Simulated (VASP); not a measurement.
# Ni (Fm-3m) in VASP: further runs

The runs below take Ni through single point, relaxation of cell and atoms, with PBE.

Everything below comes from runs of VASP 6.6.1. Logs are shortened: lines on timing, memory, paths and dates and some standing lists are left out, and cuts for length are marked.

**1. The cell of the first run**

The structure is cubic, space group Fm-3m (No. 225). Conventional cell: a = 3.088 Å, b = 3.088 Å, c = 3.088 Å, α = 90.00°, β = 90.00°, γ = 90.00°. Ni (site symmetry m-3m) has 12 Ni at 2.18 Å within 2.9 Å.

**2. Single point, PBE (7.37 Å³/atom)**

Input file INCAR:

```
  ALGO = Normal
  EDIFF = 1E-6
  ENCUT = 600
  GGA = PE
  GGA_COMPAT = False
  ISIF = 2
  ISMEAR = -1
  LASPH = True
  LCHARG = False
  LREAL = False
  LWAVE = False
  NBANDS = 11
  NELM = 120
  PREC = Accurate
  SIGMA = 0.05
```

Input file KPOINTS:

```
k-points
0
Gamma
  21 21 21
```

Input file POSCAR:

```
Ni
1.0
    0.0000000000      1.5442432965      1.5442432965
    1.5442432965      0.0000000000      1.5442432965
    1.5442432965      1.5442432965      0.0000000000
Ni
1
Direct
    0.0000000000      0.0000000000      0.0000000000
```

Potentials or basis: VASP PAW PBE potentials, release 64 (Ni).

Started as:

```console
$ cat potpaw_PBE.64/Ni/POTCAR > POTCAR
$ mpirun -np 1 vasp_std > vasp.out
```

OUTCAR:

```text
EDIFF = 1E-6
   ENCUT = 600
   GGA = PE
   ISIF = 2
   ISMEAR = -1
   LASPH = True
   LREAL = False
   NELM = 120
   PREC = Accurate

 ion  position               nearest neighbor table
   1  0.000  0.000  0.000-

  LATTYP: Found a face centered cubic cell.
 ALAT       =     3.0884865930

  Lattice vectors:

 A1 = (   0.0000000000,   1.5442432965,   1.5442432965)
 A2 = (   1.5442432965,   0.0000000000,   1.5442432965)
 A3 = (   1.5442432965,   1.5442432965,   0.0000000000)

Analysis of symmetry for initial positions (statically):
=====================================================================
 Subroutine PRICEL returns:
 Original cell was already a primitive cell.

 Routine SETGRP: Setting up the symmetry group for a
 face centered cubic supercell.

 Subroutine GETGRP returns: Found 48 space group operations
 (whereof 48 operations were pure point group operations)
 out of a pool of 48 trial point group operations.

The static configuration has the point symmetry O_h .

Analysis of symmetry for dynamics (positions and initial velocities):
=====================================================================
 Subroutine PRICEL returns:
 Original cell was already a primitive cell.

 Routine SETGRP: Setting up the symmetry group for a
 face centered cubic supercell.

 Subroutine GETGRP returns: Found 48 space group operations
 (whereof 48 operations were pure point group operations)
 out of a pool of 48 trial point group operations.

The dynamic configuration has the point symmetry O_h .

 Subroutine INISYM returns: Found 48 space group operations
 (whereof 48 operations are pure point group operations),
 and found     1 'primitive' translations

----------------------------------------------------------------------------------------

                                     Primitive cell

  volume of cell :       7.3651

  direct lattice vectors                    reciprocal lattice vectors
     0.000000000  1.544243296  1.544243296    -0.323783177  0.323783177  0.323783177
     1.544243296  0.000000000  1.544243296     0.323783177 -0.323783177  0.323783177
     1.544243296  1.544243296  0.000000000     0.323783177  0.323783177 -0.323783177

  length of vectors
     2.183889814  2.183889814  2.183889814     0.560808913  0.560808913  0.560808913

  position of ions in fractional coordinates (direct lattice)
     0.000000000  0.000000000  0.000000000

  ion indices of the primitive-cell ions
   primitive index   ion index
                 1           1
[... 73 lines left out ...]
   LREAL  =      F    real-space projection
   EDIFFG = 0.1E-04   stopping-criterion for IOM
   NSW    =      0    number of steps for IOM
   IBRION =     -1    ionic relax: 0-MD 1-quasi-New 2-CG
   NFREE  =      0    steps in history (QN), initial steepest desc. (CG)
   ISIF   =      2    stress and relaxation
   ISYM   =      2    0-nonsym 1-usesym 2-fastsym
   POTIM  = 0.5000    time-step for ionic-motion
   TEBEG  =    0.0;   TEEND  =   0.0 temperature during run
   PSTRESS=    0.0 pullay stress
   NELECT =      10.0000    total number of electrons
   NUPDOWN=      -1.0000    fix difference up-down
   EMIN   =  10.00;   EMAX   =-10.00  energy-range for DOS
   EFERMI =   0.00;   METHOD = LEGACY
   ISMEAR =    -1;   SIGMA  =   0.05  broadening in eV -4-tet -1-fermi 0-gaus
   EFERMI_NEDOS =   21; number of points for ismear=-14 and -15
   IALGO  =     38    algorithm
   IMIX   =      4    mixing-type and parameters
     AMIX     =   0.40;   BMIX     =  1.00
     AMIX_MAG =   1.60;   BMIX_MAG =  1.00
  volume/ion in A,a.u.               =       7.37        49.70
  Fermi-wavevector in a.u.,A,eV,Ry     =   1.812797  3.425689 44.711900  3.286232
  Thomas-Fermi vector in A             =   2.870969
   LORBIT       =      0    0 simple, 1 ext, 2 COOP (PROOUT), +10 PAW based schemes
   GGA     = PE    functional components
   LHFCALC =     F    Hartree Fock is set to
   AEXX    =    0.0000 exact exchange contribution
   IVDW    =     0    specifies the selected vdW correction
   LEPSILON=     F    determine dielectric tensor
   LRPA    =     F    only Hartree local field effects (RPA)
 non-spin polarized calculation
  energy-cutoff  :      600.00
  volume of cell :        7.37
 maximum number of plane-waves:       262
 NGX is ok and might be reduce to    18
   NGX =  9   NGY =  9   NGZ =  9

 number of electron      10.0000000 magnetization

 number of electron       9.9999992 magnetization

 Free energy of the ion-electron system (eV)
  ---------------------------------------------------
  ext. energy  EPLUGINS =         0.00000000
  ---------------------------------------------------
  free energy    TOTEN  =        -3.96737806 eV

  energy without entropy =       -3.94911858  energy(sigma->0) =       -3.95824832

 E-fermi :  16.1420     XC(G=0): -15.7278

 val. band max:       16.1344921475   @ k =   0.4762   0.3333   0.0476
 cond. band min:      16.1433041522   @ k =  -0.4762   0.1905   0.0000
 fundamental gap:      0.0088120047
 Fermi energy:        16.1420072249

 k-point     1 :       0.0000    0.0000    0.0000
  band No.  band energies     occupation
      1       4.1799      2.00000
      2      12.8224      2.00000
      3      12.8224      2.00000
      4      12.8224      2.00000
      5      14.7989      2.00000
      6      14.7989      2.00000
      7      43.0152      0.00000
      8      50.1639      0.00000
      9      50.1639      0.00000
     10      50.1639      0.00000
     11      55.8406      0.00000
[... 309 lines left out ...]
 k-point    24 :      -0.3810    0.0476    0.0000
  band No.  band energies     occupation
      1       8.8235      2.00000
      2      12.7622      2.00000
      3      12.8649      2.00000
      4      13.5981      2.00000
      5      15.7089      1.99965
      6      16.2821      0.11441
      7      28.0268      0.00000
      8      41.5156      0.00000
      9      46.9134      0.00000
     10      49.5100      0.00000
     11      51.6867      0.00000

 [... further k-points ...]
[... 5 lines left out ...]
  --------------------------------------------------------------------------------------
  -------------------------------------------------------------------------------------
  Total        9.0081806      9.0081806      9.0081806      0.0000000      0.0000000      0.0000000
  in kB     1959.6138346   1959.6138346   1959.6138346      0.0000000      0.0000000      0.0000000
  external PRESSURE =    1959.6138346 kB  Pullay stress =       0.0000000 kB

 VOLUME and BASIS-vectors are now :
 -----------------------------------------------------------------------------
  energy-cutoff  :      600.00
  volume of cell :        7.37
      direct lattice vectors                 reciprocal lattice vectors
     0.000000000  1.544243296  1.544243296    -0.323783177  0.323783177  0.323783177
     1.544243296  0.000000000  1.544243296     0.323783177 -0.323783177  0.323783177
     1.544243296  1.544243296  0.000000000     0.323783177  0.323783177 -0.323783177

 POSITION                                       TOTAL-FORCE (eV/Angst)
 -----------------------------------------------------------------------------------
      0.00000      0.00000      0.00000        -0.000000     -0.000000      0.000000
 -----------------------------------------------------------------------------------
    total drift:                                0.000000     -0.000000      0.000000

  FREE ENERGIE OF THE ION-ELECTRON SYSTEM (eV)
  ---------------------------------------------------
  free  energy   TOTEN  =        -3.9673780558 eV

  energy  without entropy=       -3.9491185831  energy(sigma->0) =       -3.95824832
```

OSZICAR:

```text
N       E                     dE             d eps       ncg     rms          rms(c)
DAV:   1     0.328781067777E+02    0.32878E+02   -0.54321E+03  6538   0.153E+03
DAV:   2    -0.388590473733E+01   -0.36764E+02   -0.34981E+02  6584   0.200E+02
DAV:   3    -0.482539450747E+01   -0.93949E+00   -0.93329E+00  7085   0.352E+01
DAV:   4    -0.483199961290E+01   -0.66051E-02   -0.66029E-02  7093   0.271E+00
DAV:   5    -0.483210014371E+01   -0.10053E-03   -0.10053E-03  7455   0.305E-01    0.173E+01
DAV:   6    -0.408321600034E+01    0.74888E+00   -0.54499E+00  7905   0.372E+01    0.654E+00
DAV:   7    -0.399905257889E+01    0.84163E-01   -0.33344E-01  7414   0.952E+00    0.427E+00
DAV:   8    -0.396754143495E+01    0.31511E-01   -0.31634E-02  8943   0.167E+00    0.333E-01
DAV:   9    -0.396736058044E+01    0.18085E-03   -0.38228E-04  7407   0.262E-01    0.838E-02
DAV:  10    -0.396738017816E+01   -0.19598E-04   -0.13343E-05  8881   0.381E-02    0.144E-02
DAV:  11    -0.396737784053E+01    0.23376E-05   -0.46900E-07  4802   0.706E-03    0.305E-03
DAV:  12    -0.396737805584E+01   -0.21531E-06   -0.55476E-08  3743   0.187E-03
   1 F= -.39673781E+01 E0= -.39582483E+01  d E =-.182595E-01
```

stdout:

```text
POSCAR found type information on POSCAR Ni
 POSCAR found :  1 types and       1 ions
 scaLAPACK will be used
 LDA part: xc-table for (Slater+PW92), standard interpolation
 POSCAR, INCAR and KPOINTS ok, starting setup
 FFT: planning ... GRIDC
 FFT: planning ... GRID_SOFT
 FFT: planning ... GRID
 WAVECAR not read
 entering main loop
```

It took 27 s on 1 thread of AMD EPYC 7R43 (Zen 3), shared host; peak memory 0.11 GiB.

What came out:

```
Free energy            : -3.9674 eV
Pressure               : 196.0 GPa
Band gap on the k mesh : zero (bands 5 and 6 overlap by 1.75 eV)
```

Caveat: the cell stands under pressure; the run has no spin polarisation. Spin polarisation is off, so any magnetic state and its effect on volume and gap are missing.

**3. Single point, PBE (10.83 Å³/atom)**

This run uses another cell than the first one, of 10.83 Å³/atom.

Input file INCAR:

```
SYSTEM = Ni
ALGO = Normal
EDIFF = 1E-6
ENCUT = 600
GGA = PE
GGA_COMPAT = .False.
ISIF = 2
ISMEAR = -1
LASPH = .True.
LCHARG = .False.
LREAL = .False.
LWAVE = .False.
NBANDS = 11
NELM = 120
PREC = Accurate
SIGMA = 0.05
```

Input file KPOINTS:

```
k-points
0
Gamma
  21 21 21
  0 0 0
```

Input file POSCAR:

```
Ni
1.0
    0.0000000000      1.7560872397      1.7560872397
    1.7560872397      0.0000000000      1.7560872397
    1.7560872397      1.7560872397      0.0000000000
Ni
1
Direct
    0.0000000000      0.0000000000      0.0000000000
```

Potentials or basis: VASP PAW PBE potentials, release 64 (Ni).

Started as:

```console
$ cat potpaw_PBE.64/Ni/POTCAR > POTCAR
$ mpirun -np 1 vasp_std > vasp.out
```

Wall time 32 s (1 thread of AMD EPYC 7R43 (Zen 3), shared host); peak memory 0.12 GiB.

Results (log left out):

* Free energy: -5.4275 eV
* Pressure: -0.1 GPa
* Band gap on the k mesh: zero (bands 5 and 6 overlap by 0.96 eV)

Levels at points of the mesh, in eV from the Fermi level:
| k point | band 3 | band 4 | band 5 | band 6 | band 7 | band 8 |
| --- | --- | --- | --- | --- | --- | --- |
| (0.00, 0.00, 0.00) | -1.86 | -1.86 | -0.76 | -0.76 | 23.86 | 27.83 |

Caveat: the run has no spin polarisation. Spin polarisation is off, so any magnetic state and its effect on volume and gap are missing.

**4. Single point, PBE (9.96 Å³/atom)**

This run uses another cell than the first one, of 9.96 Å³/atom.

Input file INCAR:

```
SYSTEM = Ni
ALGO = Normal ; EDIFF = 1E-6
ENCUT = 520 ; GGA = PE
ISIF = 2 ; ISMEAR = -1
LASPH = .TRUE. ; LCHARG = .TRUE.
LELF = .TRUE. ; LREAL = .FALSE.
LVHAR = .TRUE. ; LWAVE = .FALSE.
NBANDS = 11 ; NELM = 60
PREC = Accurate ; SIGMA = 0.05
```

Input file KPOINTS:

```
k-points
0
G
  21 21 21
  0 0 0
```

Input file POSCAR:

```
Ni
1.0
    0.0000000000      1.7079508272      1.7079508272
    1.7079508272      0.0000000000      1.7079508272
    1.7079508272      1.7079508272      0.0000000000
Ni
1
Direct
    0.0000000000      0.0000000000      0.0000000000
```

Started as:

```console
$ cat potpaw_PBE.64/Ni/POTCAR > POTCAR
$ mpirun -np 1 vasp_std > vasp.out
```

Wall time 26 s (1 thread of AMD EPYC 7R43 (Zen 3), shared host); peak memory 0.11 GiB.

Results (log left out):

| Quantity | Value |
| --- | --- |
| Free energy | -5.3771 eV |
| Pressure | 20.4 GPa |
| Band gap on the k mesh | zero (bands 5 and 6 overlap by 1.10 eV) |

Levels at points of the mesh, in eV from the Fermi level:
```csv
k point,band 1,band 2,band 3,band 4,band 5,band 6,band 7,band 8,band 9,band 10
"(0.00, 0.00, 0.00)",-9.49,-2.11,-2.11,-2.11,-0.86,-0.86,24.56,29.18,29.18,29.18
```

Caveat: the cell stands under pressure; the run has no spin polarisation. Spin polarisation is off, so any magnetic state and its effect on volume and gap are missing.

(Part 1 of 2 ends here.)
